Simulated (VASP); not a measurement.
# Cs3Li2 (Pm-3m) in VASP: notebook

Runs on Cs3Li2. Level: PBE. Tasks: single point, relaxation of cell and atoms.

All numbers are computed with VASP 6.6.1; they aren't measurements. Logs are shortened: lines on timing, memory, paths and dates and some standing lists are left out, and cuts for length are marked.

## Step 1: The cell of the first run

It takes space group Pm-3m (No. 221, cubic). The conventional cell has a = 7.566 Å, b = 7.566 Å, c = 7.566 Å, α = 90.00°, β = 90.00°, γ = 90.00°. Cs (site symmetry 4/mmm) has 2 Li at 3.78 Å within 5.0 Å. Li (site symmetry m-3m) has 6 Cs at 3.78 Å within 5.0 Å.

The cell was generated, and may not be a known phase.

## Step 2: Single point, PBE

The input, INCAR:

```
SYSTEM = Cs3Li2
  ALGO = Normal
  EDIFF = 1E-7
  ENCUT = 520
  GGA = PE
  ISIF = 2
  ISMEAR = 0
  LASPH = .TRUE.
  LCHARG = .TRUE.
  LELF = .TRUE.
  LREAL = .FALSE.
  LVHAR = .TRUE.
  LWAVE = .FALSE.
  NBANDS = 24
  NELM = 100
  PREC = Accurate
  SIGMA = 0.1
```

The input, KPOINTS:

```
k-points
0
G
  6 6 6
  0 0 0
```

The input, POSCAR:

```
Cs3Li2
1.0
    7.5664897480      0.0000000000      0.0000000000
    0.0000000000      7.5664897480      0.0000000000
    0.0000000000      0.0000000000      7.5664897480
Cs Li
3 2
Direct
    0.0000000000      0.5000000000      0.5000000000
    0.5000000000      0.0000000000      0.5000000000
    0.5000000000      0.5000000000      0.0000000000
    0.5000000000      0.5000000000      0.5000000000
    0.0000000000      0.0000000000      0.0000000000
```

Potentials or basis: VASP PAW PBE potentials, release 64 (Cs_sv, Li_sv).

Started as:

```bash
> cat potpaw_PBE.64/Cs_sv/POTCAR potpaw_PBE.64/Li_sv/POTCAR > POTCAR
> mpirun -np 1 vasp_std > vasp.out
```

OUTCAR:

```text
SYSTEM = Cs3Li2
   EDIFF = 1E-7
   ENCUT = 520
   GGA = PE
   ISIF = 2
   ISMEAR = 0
   LASPH = .TRUE.
   LREAL = .FALSE.
   NELM = 100
   PREC = Accurate

 ion  position               nearest neighbor table
   1  0.000  0.500  0.500-
   2  0.500  0.000  0.500-
   3  0.500  0.500  0.000-
   4  0.500  0.500  0.500-
   5  0.000  0.000  0.000-

  LATTYP: Found a simple cubic cell.
 ALAT       =     7.5664897480

  Lattice vectors:

 A1 = (   7.5664897480,   0.0000000000,   0.0000000000)
 A2 = (   0.0000000000,   7.5664897480,   0.0000000000)
 A3 = (   0.0000000000,   0.0000000000,   7.5664897480)

Analysis of symmetry for initial positions (statically):
=====================================================================
 Subroutine PRICEL returns:
 Original cell was already a primitive cell.

 Routine SETGRP: Setting up the symmetry group for a
 simple cubic supercell.

 Subroutine GETGRP returns: Found 48 space group operations
 (whereof 48 operations were pure point group operations)
 out of a pool of 48 trial point group operations.

The static configuration has the point symmetry O_h .

Analysis of symmetry for dynamics (positions and initial velocities):
=====================================================================
 Subroutine PRICEL returns:
 Original cell was already a primitive cell.

 Routine SETGRP: Setting up the symmetry group for a
 simple cubic supercell.

 Subroutine GETGRP returns: Found 48 space group operations
 (whereof 48 operations were pure point group operations)
 out of a pool of 48 trial point group operations.

The dynamic configuration has the point symmetry O_h .

 Subroutine INISYM returns: Found 48 space group operations
 (whereof 48 operations are pure point group operations),
 and found     1 'primitive' translations

----------------------------------------------------------------------------------------

                                     Primitive cell

  volume of cell :     433.1949

  direct lattice vectors                    reciprocal lattice vectors
     7.566489748  0.000000000  0.000000000     0.132161680  0.000000000  0.000000000
     0.000000000  7.566489748  0.000000000     0.000000000  0.132161680  0.000000000
     0.000000000  0.000000000  7.566489748     0.000000000  0.000000000  0.132161680

  length of vectors
     7.566489748  7.566489748  7.566489748     0.132161680  0.132161680  0.132161680

  position of ions in fractional coordinates (direct lattice)
     0.000000000  0.500000000  0.500000000
     0.500000000  0.000000000  0.500000000
     0.500000000  0.500000000  0.000000000
     0.500000000  0.500000000  0.500000000
     0.000000000  0.000000000  0.000000000

  ion indices of the primitive-cell ions
   primitive index   ion index
                 1           1
                 2           2
                 3           3
                 4           4
                 5           5

----------------------------------------------------------------------------------------

 KPOINTS: k-points

Automatic generation of k-mesh.
 Grid dimensions read from file:
 generate k-points for:    6    6    6

 Generating k-lattice:

  Cartesian coordinates                     Fractional coordinates (reciprocal lattice)
     0.022026947  0.000000000  0.000000000     0.166666667  0.000000000  0.000000000
     0.000000000  0.022026947  0.000000000     0.000000000  0.166666667  0.000000000
     0.000000000  0.000000000  0.022026947     0.000000000  0.000000000  0.166666667

  Length of vectors
     0.022026947  0.022026947  0.022026947

  Shift w.r.t. Gamma in fractional coordinates (k-lattice)
     0.000000000  0.000000000  0.000000000

 Subroutine IBZKPT returns following result:
 ===========================================

 Found     20 irreducible k-points:

 Following reciprocal coordinates:
            Coordinates               Weight
  0.000000  0.000000  0.000000      1.000000
  0.166667  0.000000  0.000000      6.000000
  0.333333  0.000000  0.000000      6.000000
  0.500000  0.000000  0.000000      3.000000
  0.166667  0.166667  0.000000     12.000000
  0.333333  0.166667  0.000000     24.000000
[... 12 lines left out ...]
  0.500000  0.500000  0.333333      6.000000
  0.500000  0.500000  0.500000      1.000000
   k-points           NKPTS =     20   k-points in BZ     NKDIM =     20   number of bands    NBANDS=     24
   number of dos      NEDOS =    301   number of ions     NIONS =      5
   total plane-waves  NPLWV = 175616
   dimension x,y,z NGX =    56 NGY =   56 NGZ =   56
   dimension x,y,z NGXF=   112 NGYF=  112 NGZF=  112
   ions per type =               3   2
   NGX,Y,Z   is equivalent  to a cutoff of  12.30, 12.30, 12.30 a.u.
   NGXF,Y,Z  is equivalent  to a cutoff of  24.61, 24.61, 24.61 a.u.
 SYSTEM =  Cs3Li2
   PREC   = accura    normal or accurate (medium, high low for compatibility)
   ISTART =      0    job   : 0-new  1-cont  2-samecut
   ICHARG =      2    charge: 1-file 2-atom 10-const
   ISPIN  =      1    spin polarized calculation?
   LNONCOLLINEAR =      F non collinear calculations
   LSORBIT =      F    spin-orbit coupling
   LASPH  =      T    aspherical Exc in radial PAW
   ENCUT  =  520.0 eV  38.22 Ry    6.18 a.u.  14.07 14.07 14.07*2*pi/ulx,y,z
   NELM   =    100;   NELMIN=  2; NELMDL= -5     # of ELM steps
   EDIFF  = 0.1E-06   stopping-criterion for ELM
   LREAL  =      F    real-space projection
   EDIFFG = 0.1E-05   stopping-criterion for IOM
   NSW    =      0    number of steps for IOM
   IBRION =     -1    ionic relax: 0-MD 1-quasi-New 2-CG
   NFREE  =      0    steps in history (QN), initial steepest desc. (CG)
   ISIF   =      2    stress and relaxation
   ISYM   =      2    0-nonsym 1-usesym 2-fastsym
   POTIM  = 0.5000    time-step for ionic-motion
   TEBEG  =    0.0;   TEEND  =   0.0 temperature during run
   PSTRESS=    0.0 pullay stress
   NELECT =      33.0000    total number of electrons
   NUPDOWN=      -1.0000    fix difference up-down
   EMIN   =  10.00;   EMAX   =-10.00  energy-range for DOS
   EFERMI =   0.00;   METHOD = LEGACY
   ISMEAR =     0;   SIGMA  =   0.10  broadening in eV -4-tet -1-fermi 0-gaus
   EFERMI_NEDOS =   21; number of points for ismear=-14 and -15
   IALGO  =     38    algorithm
   IMIX   =      4    mixing-type and parameters
     AMIX     =   0.40;   BMIX     =  1.00
     AMIX_MAG =   1.60;   BMIX_MAG =  1.00
  volume/ion in A,a.u.               =      86.64       584.67
  Fermi-wavevector in a.u.,A,eV,Ry     =   0.693988  1.311446  6.552821  0.481619
  Thomas-Fermi vector in A             =   1.776355
   LORBIT       =      0    0 simple, 1 ext, 2 COOP (PROOUT), +10 PAW based schemes
   GGA     = PE    functional components
   LHFCALC =     F    Hartree Fock is set to
   AEXX    =    0.0000 exact exchange contribution
   IVDW    =     0    specifies the selected vdW correction
   LEPSILON=     F    determine dielectric tensor
   LRPA    =     F    only Hartree local field effects (RPA)
 non-spin polarized calculation
 Gauss-broadening in eV      SIGMA  =   0.10
  energy-cutoff  :      520.00
  volume of cell :      433.19
 maximum number of plane-waves:     11702
   NGX = 29   NGY = 29   NGZ = 29

 number of electron      33.0000010 magnetization

 Free energy of the ion-electron system (eV)
  ---------------------------------------------------
  ext. energy  EPLUGINS =         0.00000000
  ---------------------------------------------------
  free energy    TOTEN  =        -4.94482679 eV

  energy without entropy =       -4.91655472  energy(sigma->0) =       -4.93069075

 E-fermi :   0.0480     XC(G=0):  -5.3327

 val. band max:        0.0388264753   @ k =   0.5000   0.3333   0.1667
 cond. band min:       0.0581384487   @ k =   0.5000   0.3333   0.0000
 fundamental gap:      0.0193119734
 Fermi energy:         0.0479798633

 k-point     1 :       0.0000    0.0000    0.0000
  band No.  band energies     occupation
      1     -48.2388      2.00000
      2     -47.7240      2.00000
      3     -23.5445      2.00000
      4     -23.5361      2.00000
      5     -23.5361      2.00000
      6     -10.4220      2.00000
[... 16 lines left out ...]
     23       1.5038      0.00000
     24       1.5038      0.00000

 k-point     2 :       0.1667    0.0000    0.0000
  band No.  band energies     occupation
      1     -48.2388      2.00000
      2     -47.7240      2.00000
      3     -23.5440      2.00000
      4     -23.5366      2.00000
      5     -23.5361      2.00000
      6     -10.4176      2.00000
[... 16 lines left out ...]
     23       1.5411      0.00000
     24       1.5461      0.00000

 k-point     3 :       0.3333    0.0000    0.0000
  band No.  band energies     occupation
      1     -48.2388      2.00000
      2     -47.7240      2.00000
      3     -23.5427      2.00000
      4     -23.5379      2.00000
      5     -23.5361      2.00000
      6     -10.4071      2.00000
[... 16 lines left out ...]
     23       1.4571      0.00000
     24       1.6492      0.00000

 k-point     4 :       0.5000    0.0000    0.0000
  band No.  band energies     occupation
      1     -48.2388      2.00000
      2     -47.7240      2.00000
      3     -23.5417      2.00000
      4     -23.5389      2.00000
      5     -23.5361      2.00000
      6     -10.4003      2.00000
[... 16 lines left out ...]
     23       1.6986      0.00000
     24       1.7160      0.00000

 k-point     5 :       0.1667    0.1667    0.0000
  band No.  band energies     occupation
      1     -48.2388      2.00000
      2     -47.7240      2.00000
      3     -23.5435      2.00000
      4     -23.5368      2.00000
      5     -23.5364      2.00000
      6     -10.4203      2.00000
[... 343 lines left out ...]
 k-point    18 :       0.5000    0.3333    0.3333
  band No.  band energies     occupation
      1     -48.2389      2.00000
      2     -47.7240      2.00000
      3     -23.5396      2.00000
      4     -23.5389      2.00000
      5     -23.5382      2.00000
      6     -10.4526      2.00000
[... 16 lines left out ...]
     23       2.2385      0.00000
     24       2.4160      0.00000

 k-point    19 :       0.5000    0.5000    0.3333
  band No.  band energies     occupation
      1     -48.2388      2.00000
      2     -47.7240      2.00000
      3     -23.5389      2.00000
      4     -23.5389      2.00000
      5     -23.5389      2.00000
      6     -10.4605      2.00000
[... 16 lines left out ...]
     23       2.3513      0.00000
     24       2.3847      0.00000

 k-point    20 :       0.5000    0.5000    0.5000
  band No.  band energies     occupation
      1     -48.2388      2.00000
      2     -47.7240      2.00000
      3     -23.5389      2.00000
      4     -23.5389      2.00000
      5     -23.5389      2.00000
      6     -10.4700      2.00000
[... 16 lines left out ...]
     23       2.3752      0.00000
     24       2.3752      0.00000

------------------------ aborting loop because EDIFF is reached ----------------------------------------

  FORCE on cell =-STRESS in cart. coord.  units (eV):
  Direction    XX          YY          ZZ          XY          YZ          ZX
  --------------------------------------------------------------------------------------
  -------------------------------------------------------------------------------------
  Total       -0.0295826     -0.0295826     -0.0295826     -0.0000000     -0.0000000      0.0000000
  in kB       -0.1094117     -0.1094117     -0.1094117     -0.0000000     -0.0000000      0.0000000
  external PRESSURE =      -0.1094117 kB  Pullay stress =       0.0000000 kB

 VOLUME and BASIS-vectors are now :
 -----------------------------------------------------------------------------
  energy-cutoff  :      520.00
  volume of cell :      433.19
      direct lattice vectors                 reciprocal lattice vectors
     7.566489748  0.000000000  0.000000000     0.132161680  0.000000000  0.000000000
     0.000000000  7.566489748  0.000000000     0.000000000  0.132161680  0.000000000
     0.000000000  0.000000000  7.566489748     0.000000000  0.000000000  0.132161680

 POSITION                                       TOTAL-FORCE (eV/Angst)
 -----------------------------------------------------------------------------------
      0.00000      3.78324      3.78324         0.000000      0.000000      0.000000
      3.78324      0.00000      3.78324         0.000000      0.000000      0.000000
      3.78324      3.78324      0.00000         0.000000      0.000000      0.000000
      3.78324      3.78324      3.78324         0.000000      0.000000      0.000000
      0.00000      0.00000      0.00000         0.000000      0.000000      0.000000
 -----------------------------------------------------------------------------------
    total drift:                                0.000000      0.000000     -0.000000

  FREE ENERGIE OF THE ION-ELECTRON SYSTEM (eV)
  ---------------------------------------------------
  free  energy   TOTEN  =        -4.9448267910 eV

  energy  without entropy=       -4.9165547178  energy(sigma->0) =       -4.93069075
```

Run time: 2.2 min. Hardware: 1 thread of Intel Xeon 6975P-C (Granite Rapids), shared host; peak memory 0.49 GiB.

What came out:

```yaml
Free_energy: -4.9448 eV
Band_gap_on_the_k_mesh: zero (an odd number of electrons rules out a gap without spin polarisation)
```

Caveat: the cutoff is under 1.25 times the usual one of these potentials, so pressure, stress and relaxed cells hold a basis-set (Pulay) error; spin-orbit coupling is left out, which moves the levels of the heavy elements.

(Part 1 of 2 ends here.)
